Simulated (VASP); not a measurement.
## In4Ru: relaxation of cell and atoms with PBE

In4Ru:

```xyz
5
Lattice="4.5758 0.0000 0.0000 0.0000 4.5758 0.0000 0.0000 0.0000 6.0357" Properties=species:S:1:pos:R:3 pbc="T T T"
In    0.0000    2.2879    4.4900
In    2.2879    0.0000    4.4900
In    0.0000    2.2879    1.5458
In    2.2879    0.0000    1.5458
Ru    0.0000    0.0000    0.0000
```

The cell was generated, and may not be a known phase.

```
Program                : VASP 6.6.1
Task                   : relaxation of cell and atoms
Functional             : PBE
Potentials or basis    : VASP PAW PBE potentials, release 64 (In_d, Ru_pv)
Cutoff                 : 600 eV
k mesh                 : 8 × 8 × 6
Occupations            : gaussian, width 0.1 eV
Spin                   : no spin polarisation
Dipole correction      : no
Further INCAR settings : ALGO = Fast; EDIFF = 1e-07; IBRION = 2; EDIFFG = -0.01; NSW = 100; ISIF = 3
```

```json
{
 "Relaxed volume": "25.23 Å³/atom",
 "Relaxed cell": "a = 4.559 Å, b = 4.559 Å, c = 6.068 Å, α = 90.00°, β = 90.00°, γ = 90.00°",
 "Space group after relaxing (to 0.1 Å)": "P4/mmm (No. 123)",
 "Energy gained by relaxing": "0.4 meV/atom",
 "Ionic steps": "6",
 "Pressure after relaxing": "0.0 GPa",
 "Largest force after relaxing": "0.008 eV/Å",
 "Band gap on the k mesh": "zero (bands 33 and 34 overlap by 2.92 eV)"
}
```

Forces in eV/Å, atoms in the order of the input:
```
In   0.000  0.000 -0.008
In   0.000  0.000 -0.008
In   0.000  0.000  0.008
In   0.000  0.000  0.008
Ru   0.000  0.000  0.000
```

Step by step:
| step | energy change (eV) | largest force (eV/Å) | pressure (GPa) | volume (Å³) |
| --- | --- | --- | --- | --- |
| 1 | 0.0000 | 0.0329 | -0.11 | 126.38 |
| 2 | -0.0019 | 0.0052 | 0.05 | 126.07 |
| 3 | -0.0020 | 0.0162 | 0.09 | 125.97 |
| 4 | -0.0020 | 0.0174 | 0.09 | 125.97 |
| 5 | -0.0021 | 0.0025 | -0.07 | 126.21 |
| 6 | -0.0021 | 0.0081 | 0.01 | 126.13 |

Final structure:
```
In Ru
1.0
     4.55912    0.00000    0.00000
     0.00000    4.55912    0.00000
     0.00000    0.00000    6.06810
In Ru
4 1
Direct
  0.00000 0.50000 0.74416
  0.50000 0.00000 0.74416
  0.00000 0.50000 0.25584
  0.50000 0.00000 0.25584
  0.00000 0.00000 0.00000
```

Levels at points of the mesh, in eV from the Fermi level:
```tsv
k point	band 30	band 31	band 32	band 33	band 34	band 35	band 36	band 37
(0.00, 0.00, 0.00)	-0.93	-0.93	-0.93	-0.45	-0.38	1.74	3.87	3.87
(0.50, 0.00, 0.00)	-1.51	-1.33	-1.02	-0.25	0.68	1.17	2.05	2.54
(0.50, 0.50, 0.00)	-1.14	-0.84	-0.84	-0.78	-0.57	-0.15	-0.14	1.54
(0.00, 0.00, 0.50)	-1.41	-0.93	0.11	0.11	1.57	1.96	1.96	2.56
(0.50, 0.00, 0.50)	-1.42	-0.94	-0.90	2.13	2.47	2.51	2.79	2.87
(0.50, 0.50, 0.50)	-2.24	-2.06	-1.11	-0.77	-0.74	-0.74	0.75	4.62
```

Wall time 27 min on 1 thread of Intel Xeon 8259CL, on a shared host, peak memory 0.48 GiB.

Caveat: spin-orbit coupling is left out, which moves the levels of the heavy elements.
